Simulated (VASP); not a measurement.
# Cu3O2 (R-3m) in VASP: single point with PBE

Aim: the single point of Cu3O2 with PBE.

Program: VASP 6.6.1. These are calculated values, not measurements. Logs are shortened: lines on timing, memory, paths and dates and some standing lists are left out, and cuts for length are marked.

### 1 The cell of the first run

The structure is trigonal, space group R-3m (No. 166). The conventional cell has a = 5.925 Å, b = 5.925 Å, c = 6.593 Å, α = 90.00°, β = 90.00°, γ = 120.00°. Cu (site symmetry 2/m) has 2 O at 1.82 Å within 2.4 Å. O (site symmetry 3m) has 3 Cu at 1.82 Å within 2.4 Å.

The cell was generated, and may not be a known phase.

### 2 Single point, PBE

The input, INCAR:

```
PREC = Accurate
ENCUT = 520
EDIFF = 1E-6
ISMEAR = 0
SIGMA = 0.1
LREAL = F
LASPH = T
NELM = 100
ALGO = Fast
ISIF = 2
LWAVE = F
LCHARG = T
GGA = PE
LELF = T
LVHAR = T
NBANDS = 30
```

The input, KPOINTS:

```
Automatic mesh
0
Gamma
  12 12 12
```

The input, POSCAR:

```
Cu3O2
1.0
    2.9625264209      1.7104154266      2.1977142604
   -2.9625264209      1.7104154266      2.1977142604
    0.0000000000     -3.4208308531      2.1977142605
Cu O
3 2
Direct
    0.0000000000      0.5000000000      0.5000000000
    0.5000000000      0.0000000000      0.5000000000
    0.5000000000      0.5000000000      0.0000000000
    0.2369259852      0.2369259852      0.2369259852
    0.7630740148      0.7630740148      0.7630740148
```

Potentials or basis: VASP PAW PBE potentials, release 64 (Cu, O).

Command:

```console
$ cat potpaw_PBE.64/Cu/POTCAR potpaw_PBE.64/O/POTCAR > POTCAR
$ mpirun -np 1 vasp_std > vasp.out
```

OUTCAR:

```text
PREC = Accurate
   ENCUT = 520
   EDIFF = 1E-6
   ISMEAR = 0
   LREAL = F
   LASPH = T
   NELM = 100
   ISIF = 2
   GGA = PE

 ion  position               nearest neighbor table
   1  0.000  0.500  0.500-   4 1.82   5 1.82   2 2.78   2 2.78   3 2.78   3 2.78
   2  0.500  0.000  0.500-   4 1.82   5 1.82   1 2.78   1 2.78   3 2.78   3 2.78
   3  0.500  0.500  0.000-   4 1.82   5 1.82   1 2.78   2 2.78   2 2.78   1 2.78
   4  0.237  0.237  0.237-   3 1.82   2 1.82   1 1.82
   5  0.763  0.763  0.763-   3 1.82   2 1.82   1 1.82

  LATTYP: Found a trigonal (rhomboedric) cell.
 ALAT       =     4.0659601199
 COS(alpha) =    -0.0617645739

  Lattice vectors:

 A1 = (   2.9625264209,   1.7104154266,   2.1977142604)
 A2 = (  -2.9625264209,   1.7104154266,   2.1977142604)
 A3 = (   0.0000000000,  -3.4208308531,   2.1977142605)

Analysis of symmetry for initial positions (statically):
=====================================================================
 Subroutine PRICEL returns:
 Original cell was already a primitive cell.

 Routine SETGRP: Setting up the symmetry group for a
 trigonal (rhombohedral) supercell.

 Subroutine GETGRP returns: Found 12 space group operations
 (whereof 12 operations were pure point group operations)
 out of a pool of 12 trial point group operations.

The static configuration has the point symmetry D_3d.

Analysis of symmetry for dynamics (positions and initial velocities):
=====================================================================
 Subroutine PRICEL returns:
 Original cell was already a primitive cell.

 Routine SETGRP: Setting up the symmetry group for a
 trigonal (rhombohedral) supercell.

 Subroutine GETGRP returns: Found 12 space group operations
 (whereof 12 operations were pure point group operations)
 out of a pool of 12 trial point group operations.

The dynamic configuration has the point symmetry D_3d.

 Subroutine INISYM returns: Found 12 space group operations
 (whereof 12 operations are pure point group operations),
 and found     1 'primitive' translations

----------------------------------------------------------------------------------------

                                     Primitive cell

  volume of cell :      66.8169

  direct lattice vectors                    reciprocal lattice vectors
     2.962526421  1.710415427  2.197714260     0.168774866  0.097442214  0.151672735
    -2.962526421  1.710415427  2.197714260    -0.168774866  0.097442214  0.151672735
     0.000000000 -3.420830853  2.197714261     0.000000000 -0.194884429  0.151672735

  length of vectors
     4.065960120  4.065960120  4.065960120     0.246950520  0.246950520  0.246950520

  position of ions in fractional coordinates (direct lattice)
     0.000000000  0.500000000  0.500000000
     0.500000000  0.000000000  0.500000000
     0.500000000  0.500000000  0.000000000
     0.236925985  0.236925985  0.236925985
     0.763074015  0.763074015  0.763074015

  ion indices of the primitive-cell ions
   primitive index   ion index
                 1           1
                 2           2
                 3           3
                 4           4
                 5           5

----------------------------------------------------------------------------------------

 KPOINTS: Automatic mesh

Automatic generation of k-mesh.
 Grid dimensions read from file:
 generate k-points for:   12   12   12

 Generating k-lattice:

  Cartesian coordinates                     Fractional coordinates (reciprocal lattice)
     0.014064572  0.008120185  0.012639395     0.083333333  0.000000000  0.000000000
    -0.014064572  0.008120185  0.012639395     0.000000000  0.083333333  0.000000000
     0.000000000 -0.016240369  0.012639395     0.000000000  0.000000000  0.083333333

  Length of vectors
     0.020579210  0.020579210  0.020579210

  Shift w.r.t. Gamma in fractional coordinates (k-lattice)
     0.000000000  0.000000000  0.000000000

 Subroutine IBZKPT returns following result:
 ===========================================

 Found    189 irreducible k-points:

 Following reciprocal coordinates:
            Coordinates               Weight
  0.000000  0.000000  0.000000      1.000000
  0.083333  0.000000 -0.000000      6.000000
  0.166667  0.000000 -0.000000      6.000000
  0.250000  0.000000 -0.000000      6.000000
  0.333333  0.000000  0.000000      6.000000
  0.416667  0.000000  0.000000      6.000000
[... 16 lines left out ...]
  0.500000  0.166667  0.000000     12.000000
 -0.416667  0.166667  0.000000     12.000000
 [... further k-points ...]
   k-points           NKPTS =    189   k-points in BZ     NKDIM =    189   number of bands    NBANDS=     30
   number of dos      NEDOS =    301   number of ions     NIONS =      5
   total plane-waves  NPLWV =  27000
   dimension x,y,z NGX =    30 NGY =   30 NGZ =   30
   dimension x,y,z NGXF=    60 NGYF=   60 NGZF=   60
   ions per type =               3   2
   NGX,Y,Z   is equivalent  to a cutoff of  12.27, 12.27, 12.27 a.u.
   NGXF,Y,Z  is equivalent  to a cutoff of  24.53, 24.53, 24.53 a.u.
 SYSTEM =  unknown system
   PREC   = accura    normal or accurate (medium, high low for compatibility)
   ISTART =      0    job   : 0-new  1-cont  2-samecut
   ICHARG =      2    charge: 1-file 2-atom 10-const
   ISPIN  =      1    spin polarized calculation?
   LNONCOLLINEAR =      F non collinear calculations
   LSORBIT =      F    spin-orbit coupling
   LASPH  =      T    aspherical Exc in radial PAW
   ENCUT  =  520.0 eV  38.22 Ry    6.18 a.u.   7.56  7.56  7.56*2*pi/ulx,y,z
   NELM   =    100;   NELMIN=  2; NELMDL= -5     # of ELM steps
   EDIFF  = 0.1E-05   stopping-criterion for ELM
   LREAL  =      F    real-space projection
   EDIFFG = 0.1E-04   stopping-criterion for IOM
   NSW    =      0    number of steps for IOM
   IBRION =     -1    ionic relax: 0-MD 1-quasi-New 2-CG
   NFREE  =      0    steps in history (QN), initial steepest desc. (CG)
   ISIF   =      2    stress and relaxation
   ISYM   =      2    0-nonsym 1-usesym 2-fastsym
   POTIM  = 0.5000    time-step for ionic-motion
   TEBEG  =    0.0;   TEEND  =   0.0 temperature during run
   PSTRESS=    0.0 pullay stress
   NELECT =      45.0000    total number of electrons
   NUPDOWN=      -1.0000    fix difference up-down
   EMIN   =  10.00;   EMAX   =-10.00  energy-range for DOS
   EFERMI =   0.00;   METHOD = LEGACY
   ISMEAR =     0;   SIGMA  =   0.10  broadening in eV -4-tet -1-fermi 0-gaus
   EFERMI_NEDOS =   21; number of points for ismear=-14 and -15
   IALGO  =     68    algorithm
   IMIX   =      4    mixing-type and parameters
     AMIX     =   0.40;   BMIX     =  1.00
     AMIX_MAG =   1.60;   BMIX_MAG =  1.00
  volume/ion in A,a.u.               =      13.36        90.18
  Fermi-wavevector in a.u.,A,eV,Ry     =   1.434994  2.711746 28.017242  2.059209
  Thomas-Fermi vector in A             =   2.554342
   LORBIT       =      0    0 simple, 1 ext, 2 COOP (PROOUT), +10 PAW based schemes
   GGA     = PE    functional components
   LHFCALC =     F    Hartree Fock is set to
   AEXX    =    0.0000 exact exchange contribution
   IVDW    =     0    specifies the selected vdW correction
   LEPSILON=     F    determine dielectric tensor
   LRPA    =     F    only Hartree local field effects (RPA)
 non-spin polarized calculation
 RMM-DIIS sequential band-by-band and
 Gauss-broadening in eV      SIGMA  =   0.10
  energy-cutoff  :      520.00
  volume of cell :       66.82
 maximum number of plane-waves:      1821
   NGX = 15   NGY = 15   NGZ = 15

 number of electron      44.9999994 magnetization

 Free energy of the ion-electron system (eV)
  ---------------------------------------------------
  ext. energy  EPLUGINS =         0.00000000
  ---------------------------------------------------
  free energy    TOTEN  =       -23.10234754 eV

  energy without entropy =      -23.07143480  energy(sigma->0) =      -23.08689117

 E-fermi :   3.2969     XC(G=0): -10.5513

 val. band max:        3.2939193437   @ k =   0.5000   0.3333   0.0833
 cond. band min:       3.3004275290   @ k =  -0.4167   0.4167   0.0833
 fundamental gap:      0.0065081853
 Fermi energy:         3.2968628784

 k-point     1 :       0.0000    0.0000    0.0000
  band No.  band energies     occupation
      1     -15.5304      2.00000
      2     -14.6739      2.00000
      3      -2.9787      2.00000
      4      -2.9787      2.00000
      5      -2.0223      2.00000
      6      -0.8803      2.00000
[... 22 lines left out ...]
     29      13.6055      0.00000
     30      14.8251      0.00000

 k-point     2 :       0.0833    0.0000   -0.0000
  band No.  band energies     occupation
      1     -15.5158      2.00000
      2     -14.6872      2.00000
      3      -2.9563      2.00000
      4      -2.9551      2.00000
      5      -1.9980      2.00000
      6      -0.8839      2.00000
[... 22 lines left out ...]
     29      13.3699      0.00000
     30      14.7042      0.00000

 k-point     3 :       0.1667    0.0000   -0.0000
  band No.  band energies     occupation
      1     -15.4734      2.00000
      2     -14.7261      2.00000
      3      -2.8913      2.00000
      4      -2.8844      2.00000
      5      -1.9276      2.00000
      6      -0.9362      2.00000
[... 22 lines left out ...]
     29      13.1047      0.00000
     30      14.5140      0.00000

 k-point     4 :       0.2500    0.0000   -0.0000
  band No.  band energies     occupation
      1     -15.4066      2.00000
      2     -14.7881      2.00000
      3      -2.7921      2.00000
      4      -2.7670      2.00000
      5      -1.8201      2.00000
      6      -1.1483      2.00000
[... 616 lines left out ...]
     29      13.1067      0.00000
     30      13.6002      0.00000

 k-point    23 :       0.5000    0.1667    0.0000
  band No.  band energies     occupation
      1     -15.1613      2.00000
      2     -15.0077      2.00000
      3      -2.7451      2.00000
      4      -2.3896      2.00000
      5      -1.8081      2.00000
      6      -1.3592      2.00000
[... 22 lines left out ...]
     29      13.3085      0.00000
     30      13.5191      0.00000

 k-point    24 :      -0.4167    0.1667    0.0000
  band No.  band energies     occupation
      1     -15.1818      2.00000
      2     -14.9911      2.00000
      3      -2.6561      2.00000
      4      -2.2949      2.00000
      5      -1.9382      2.00000
      6      -1.5128      2.00000
[... 22 lines left out ...]
     29      13.0820      0.00000
     30      13.9272      0.00000

 [... further k-points ...]
[... 5 lines left out ...]
  --------------------------------------------------------------------------------------
  -------------------------------------------------------------------------------------
  Total        0.4382859      0.4382859      0.0959941      0.0000000     -0.0000000      0.0000000
  in kB       10.5094939     10.5094939      2.3018065      0.0000000     -0.0000000      0.0000000
  external PRESSURE =       7.7735981 kB  Pullay stress =       0.0000000 kB

 VOLUME and BASIS-vectors are now :
 -----------------------------------------------------------------------------
  energy-cutoff  :      520.00
  volume of cell :       66.82
      direct lattice vectors                 reciprocal lattice vectors
     2.962526421  1.710415427  2.197714260     0.168774866  0.097442214  0.151672735
    -2.962526421  1.710415427  2.197714260    -0.168774866  0.097442214  0.151672735
     0.000000000 -3.420830853  2.197714261     0.000000000 -0.194884429  0.151672735

 POSITION                                       TOTAL-FORCE (eV/Angst)
 -----------------------------------------------------------------------------------
     -1.48126     -0.85521      2.19771         0.000000      0.000000      0.000000
      1.48126     -0.85521      2.19771         0.000000      0.000000     -0.000000
      0.00000      1.71042      2.19771        -0.000000      0.000000      0.000000
      0.00000      0.00000      1.56209        -0.000000     -0.000000     -0.083318
      0.00000      0.00000      5.03106        -0.000000      0.000000      0.083318
 -----------------------------------------------------------------------------------
    total drift:                               -0.000000      0.000000      0.000000

  FREE ENERGIE OF THE ION-ELECTRON SYSTEM (eV)
  ---------------------------------------------------
  free  energy   TOTEN  =       -23.1023475445 eV

  energy  without entropy=      -23.0714348041  energy(sigma->0) =      -23.08689117
```

Run time: 8.1 min. Hardware: 1 thread of Oxide Virtual Turin-like, shared host; peak memory 0.35 GiB.

Results:

```
Free energy            : -23.1023 eV
Pressure               : 0.8 GPa
Largest force          : 0.083 eV/Å
Band gap on the k mesh : zero (an odd number of electrons rules out a gap without spin polarisation)
```

Forces on the atoms (eV/Å):
```
Cu   0.000  0.000  0.000
Cu   0.000  0.000  0.000
Cu   0.000  0.000  0.000
O    0.000  0.000 -0.083
O    0.000  0.000  0.083
```

Stress tensor (GPa, compression positive):
```
1.05 0.00 0.00
0.00 1.05 0.00
0.00 0.00 0.23
```
